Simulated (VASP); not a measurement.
# Ca3PbN (Pm-3m) in VASP: single point with revPBE

Aim: the single point of Ca3PbN with revPBE.

Program: VASP 6.6.1. These are calculated values, not measurements. Logs are shortened: lines on timing, memory, paths and dates and some standing lists are left out, and cuts for length are marked.

### 1 The cell of the first run

Symmetry: Pm-3m, No. 221, cubic system. Conventional cell: a = 5.954 Å, b = 5.954 Å, c = 5.954 Å, α = 90.00°, β = 90.00°, γ = 90.00°. Ca (site symmetry 4/mmm) has 2 Pb at 2.98 Å within 3.9 Å. Pb (site symmetry m-3m) has 6 Ca at 2.98 Å within 3.9 Å. N (site symmetry m-3m) has 12 Ca at 4.21 Å and 8 Pb at 5.16 Å within 5.5 Å.

### 2 Single point, revPBE

File INCAR:

```
SYSTEM = Ca3PbN
ALGO = Normal
EDIFF = 1E-6
ENCUT = 600
GGA = RE
GGA_COMPAT = .False.
ISIF = 2
ISMEAR = 1
LASPH = .True.
LCHARG = .False.
LREAL = .False.
LWAVE = .False.
NBANDS = 32
NELM = 120
PREC = Accurate
SIGMA = 0.01
```

File KPOINTS:

```
k-points
0
Gamma
  2 2 2
  0 0 0
```

File POSCAR:

```
Ca3PbN
1.0
    5.9539900000      0.0000000000      0.0000000000
    0.0000000000      5.9539900000      0.0000000000
    0.0000000000      0.0000000000      5.9539900000
Ca Pb N
3 1 1
Direct
    0.5000000000      0.5000000000      0.0000000000
    0.5000000000      0.0000000000      0.5000000000
    0.0000000000      0.5000000000      0.5000000000
    0.5000000000      0.5000000000      0.5000000000
    0.0000000000      0.0000000000      0.0000000000
```

Potentials or basis: VASP PAW PBE potentials, release 64 (Ca_sv, Pb_d, N).

On the command line:

```console
> cat potpaw_PBE.64/Ca_sv/POTCAR potpaw_PBE.64/Pb_d/POTCAR potpaw_PBE.64/N/POTCAR > POTCAR
> mpirun -np 1 vasp_std > vasp.out
```

OUTCAR:

```text
SYSTEM = Ca3PbN
   EDIFF = 1E-6
   ENCUT = 600
   GGA = RE
   ISIF = 2
   ISMEAR = 1
   LASPH = .True.
   LREAL = .False.
   NELM = 120
   PREC = Accurate

 ion  position               nearest neighbor table
   1  0.500  0.500  0.000-   4 2.98   4 2.98
   2  0.500  0.000  0.500-   4 2.98   4 2.98
   3  0.000  0.500  0.500-   4 2.98   4 2.98
   4  0.500  0.500  0.500-   1 2.98   2 2.98   3 2.98   1 2.98   2 2.98   3 2.98
   5  0.000  0.000  0.000-

  LATTYP: Found a simple cubic cell.
 ALAT       =     5.9539900000

  Lattice vectors:

 A1 = (   5.9539900000,   0.0000000000,   0.0000000000)
 A2 = (   0.0000000000,   5.9539900000,   0.0000000000)
 A3 = (   0.0000000000,   0.0000000000,   5.9539900000)

Analysis of symmetry for initial positions (statically):
=====================================================================
 Subroutine PRICEL returns:
 Original cell was already a primitive cell.

 Routine SETGRP: Setting up the symmetry group for a
 simple cubic supercell.

 Subroutine GETGRP returns: Found 48 space group operations
 (whereof 48 operations were pure point group operations)
 out of a pool of 48 trial point group operations.

The static configuration has the point symmetry O_h .

Analysis of symmetry for dynamics (positions and initial velocities):
=====================================================================
 Subroutine PRICEL returns:
 Original cell was already a primitive cell.

 Routine SETGRP: Setting up the symmetry group for a
 simple cubic supercell.

 Subroutine GETGRP returns: Found 48 space group operations
 (whereof 48 operations were pure point group operations)
 out of a pool of 48 trial point group operations.

The dynamic configuration has the point symmetry O_h .

 Subroutine INISYM returns: Found 48 space group operations
 (whereof 48 operations are pure point group operations),
 and found     1 'primitive' translations

----------------------------------------------------------------------------------------

                                     Primitive cell

  volume of cell :     211.0689

  direct lattice vectors                    reciprocal lattice vectors
     5.953990000  0.000000000  0.000000000     0.167954599  0.000000000  0.000000000
     0.000000000  5.953990000  0.000000000     0.000000000  0.167954599  0.000000000
     0.000000000  0.000000000  5.953990000     0.000000000  0.000000000  0.167954599

  length of vectors
     5.953990000  5.953990000  5.953990000     0.167954599  0.167954599  0.167954599

  position of ions in fractional coordinates (direct lattice)
     0.500000000  0.500000000  0.000000000
     0.500000000  0.000000000  0.500000000
     0.000000000  0.500000000  0.500000000
     0.500000000  0.500000000  0.500000000
     0.000000000  0.000000000  0.000000000

  ion indices of the primitive-cell ions
   primitive index   ion index
                 1           1
                 2           2
                 3           3
                 4           4
                 5           5

----------------------------------------------------------------------------------------

 KPOINTS: k-points

Automatic generation of k-mesh.
 Grid dimensions read from file:
 generate k-points for:    2    2    2

 Generating k-lattice:

  Cartesian coordinates                     Fractional coordinates (reciprocal lattice)
     0.083977299  0.000000000  0.000000000     0.500000000  0.000000000  0.000000000
     0.000000000  0.083977299  0.000000000     0.000000000  0.500000000  0.000000000
     0.000000000  0.000000000  0.083977299     0.000000000  0.000000000  0.500000000

  Length of vectors
     0.083977299  0.083977299  0.083977299

  Shift w.r.t. Gamma in fractional coordinates (k-lattice)
     0.000000000  0.000000000  0.000000000

 Subroutine IBZKPT returns following result:
 ===========================================

 Found      4 irreducible k-points:

 Following reciprocal coordinates:
            Coordinates               Weight
  0.000000  0.000000  0.000000      1.000000
  0.500000  0.000000  0.000000      3.000000
  0.500000  0.500000  0.000000      3.000000
  0.500000  0.500000  0.500000      1.000000
   k-points           NKPTS =      4   k-points in BZ     NKDIM =      4   number of bands    NBANDS=     32
   number of dos      NEDOS =    301   number of ions     NIONS =      5
   total plane-waves  NPLWV = 110592
   dimension x,y,z NGX =    48 NGY =   48 NGZ =   48
   dimension x,y,z NGXF=    96 NGYF=   96 NGZF=   96
   ions per type =               3   1   1
   NGX,Y,Z   is equivalent  to a cutoff of  13.40, 13.40, 13.40 a.u.
   NGXF,Y,Z  is equivalent  to a cutoff of  26.80, 26.80, 26.80 a.u.
 SYSTEM =  Ca3PbN
   PREC   = accura    normal or accurate (medium, high low for compatibility)
   ISTART =      0    job   : 0-new  1-cont  2-samecut
   ICHARG =      2    charge: 1-file 2-atom 10-const
   ISPIN  =      1    spin polarized calculation?
   LNONCOLLINEAR =      F non collinear calculations
   LSORBIT =      F    spin-orbit coupling
   LASPH  =      T    aspherical Exc in radial PAW
   ENCUT  =  600.0 eV  44.10 Ry    6.64 a.u.  11.89 11.89 11.89*2*pi/ulx,y,z
   NELM   =    120;   NELMIN=  2; NELMDL= -5     # of ELM steps
   EDIFF  = 0.1E-05   stopping-criterion for ELM
   LREAL  =      F    real-space projection
   EDIFFG = 0.1E-04   stopping-criterion for IOM
   NSW    =      0    number of steps for IOM
   IBRION =     -1    ionic relax: 0-MD 1-quasi-New 2-CG
   NFREE  =      0    steps in history (QN), initial steepest desc. (CG)
   ISIF   =      2    stress and relaxation
   ISYM   =      2    0-nonsym 1-usesym 2-fastsym
   POTIM  = 0.5000    time-step for ionic-motion
   TEBEG  =    0.0;   TEEND  =   0.0 temperature during run
   PSTRESS=    0.0 pullay stress
   NELECT =      49.0000    total number of electrons
   NUPDOWN=      -1.0000    fix difference up-down
   EMIN   =  10.00;   EMAX   =-10.00  energy-range for DOS
   EFERMI =   0.00;   METHOD = LEGACY
   ISMEAR =     1;   SIGMA  =   0.01  broadening in eV -4-tet -1-fermi 0-gaus
   EFERMI_NEDOS =   21; number of points for ismear=-14 and -15
   IALGO  =     38    algorithm
   IMIX   =      4    mixing-type and parameters
     AMIX     =   0.40;   BMIX     =  1.00
     AMIX_MAG =   1.60;   BMIX_MAG =  1.00
  volume/ion in A,a.u.               =      42.21       284.87
  Fermi-wavevector in a.u.,A,eV,Ry     =   1.006156  1.901360 13.773863  1.012350
  Thomas-Fermi vector in A             =   2.138881
   LORBIT       =      0    0 simple, 1 ext, 2 COOP (PROOUT), +10 PAW based schemes
   GGA     = RE    functional components
   LHFCALC =     F    Hartree Fock is set to
   AEXX    =    0.0000 exact exchange contribution
   IVDW    =     0    specifies the selected vdW correction
   LEPSILON=     F    determine dielectric tensor
   LRPA    =     F    only Hartree local field effects (RPA)
 non-spin polarized calculation
 Methfessel and Paxton  Order N= 1 SIGMA  =   0.01
  energy-cutoff  :      600.00
  volume of cell :      211.07
 maximum number of plane-waves:      7088
 NGX is ok and might be reduce to    48

 number of electron      49.0000000 magnetization

 Free energy of the ion-electron system (eV)
  ---------------------------------------------------
  ext. energy  EPLUGINS =         0.00000000
  ---------------------------------------------------
  free energy    TOTEN  =       -12.02591730 eV

  energy without entropy =      -12.02499849  energy(sigma->0) =      -12.02561103

 E-fermi :   1.0370     XC(G=0):  -7.0706

 val. band max:        1.0298420591   @ k =   0.5000   0.5000   0.0000
 cond. band min:       1.0381608083   @ k =   0.5000   0.5000   0.0000
 fundamental gap:      0.0083187492
 Fermi energy:         1.0369774974

 k-point     1 :       0.0000    0.0000    0.0000
  band No.  band energies     occupation
      1     -40.9437      2.00000
      2     -40.9388      2.00000
      3     -40.9388      2.00000
      4     -21.9433      2.00000
      5     -21.9433      2.00000
      6     -21.9433      2.00000
[... 24 lines left out ...]
     31       2.6035      0.00000
     32       4.3012      0.00000

 k-point     2 :       0.5000    0.0000    0.0000
  band No.  band energies     occupation
      1     -40.9420      2.00000
      2     -40.9401      2.00000
      3     -40.9388      2.00000
      4     -21.9399      2.00000
      5     -21.9386      2.00000
      6     -21.9386      2.00000
[... 24 lines left out ...]
     31       3.1428      0.00000
     32       3.7279      0.00000

 k-point     3 :       0.5000    0.5000    0.0000
  band No.  band energies     occupation
      1     -40.9404      2.00000
      2     -40.9401      2.00000
      3     -40.9401      2.00000
      4     -21.9549      2.00000
      5     -21.9373      2.00000
      6     -21.9373      2.00000
[... 24 lines left out ...]
     31       3.2993      0.00000
     32       3.6056      0.00000

 k-point     4 :       0.5000    0.5000    0.5000
  band No.  band energies     occupation
      1     -40.9401      2.00000
      2     -40.9401      2.00000
      3     -40.9401      2.00000
      4     -21.9549      2.00000
      5     -21.9549      2.00000
      6     -21.9549      2.00000
[... 24 lines left out ...]
     31       3.5472      0.00000
     32       3.6042      0.00000

------------------------ aborting loop because EDIFF is reached ----------------------------------------

  FORCE on cell =-STRESS in cart. coord.  units (eV):
  Direction    XX          YY          ZZ          XY          YZ          ZX
  --------------------------------------------------------------------------------------
  -------------------------------------------------------------------------------------
  Total       -0.3064566     -0.3064566     -0.3064566      0.0000000      0.0000000     -0.0000000
  in kB       -2.3262441     -2.3262441     -2.3262441      0.0000000      0.0000000     -0.0000000
  external PRESSURE =      -2.3262441 kB  Pullay stress =       0.0000000 kB

 VOLUME and BASIS-vectors are now :
 -----------------------------------------------------------------------------
  energy-cutoff  :      600.00
  volume of cell :      211.07
      direct lattice vectors                 reciprocal lattice vectors
     5.953990000  0.000000000  0.000000000     0.167954599  0.000000000  0.000000000
     0.000000000  5.953990000  0.000000000     0.000000000  0.167954599  0.000000000
     0.000000000  0.000000000  5.953990000     0.000000000  0.000000000  0.167954599

 POSITION                                       TOTAL-FORCE (eV/Angst)
 -----------------------------------------------------------------------------------
      2.97700      2.97700      0.00000         0.000000      0.000000      0.000000
      2.97700      0.00000      2.97700         0.000000      0.000000      0.000000
      0.00000      2.97700      2.97700         0.000000      0.000000      0.000000
      2.97700      2.97700      2.97700         0.000000      0.000000      0.000000
      0.00000      0.00000      0.00000         0.000000      0.000000      0.000000
 -----------------------------------------------------------------------------------
    total drift:                                0.000000     -0.000000     -0.000000

  FREE ENERGIE OF THE ION-ELECTRON SYSTEM (eV)
  ---------------------------------------------------
  free  energy   TOTEN  =       -12.0259172974 eV

  energy  without entropy=      -12.0249984937  energy(sigma->0) =      -12.02561103
```

Run time: 81 s. Hardware: 1 thread of Intel Xeon (Emerald Rapids), shared host; peak memory 0.33 GiB.

What came out:

```
Free energy            : -12.0259 eV
Pressure               : -0.2 GPa
Band gap on the k mesh : zero (an odd number of electrons rules out a gap without spin polarisation)
```

Caveat: the k points lie up to 0.53 Å⁻¹ apart, too coarse for converged energies and pressures of a metal; the PAW data sets were made with another functional, which shifts forces and pressure a little; spin-orbit coupling is left out, which moves the levels of the heavy elements.
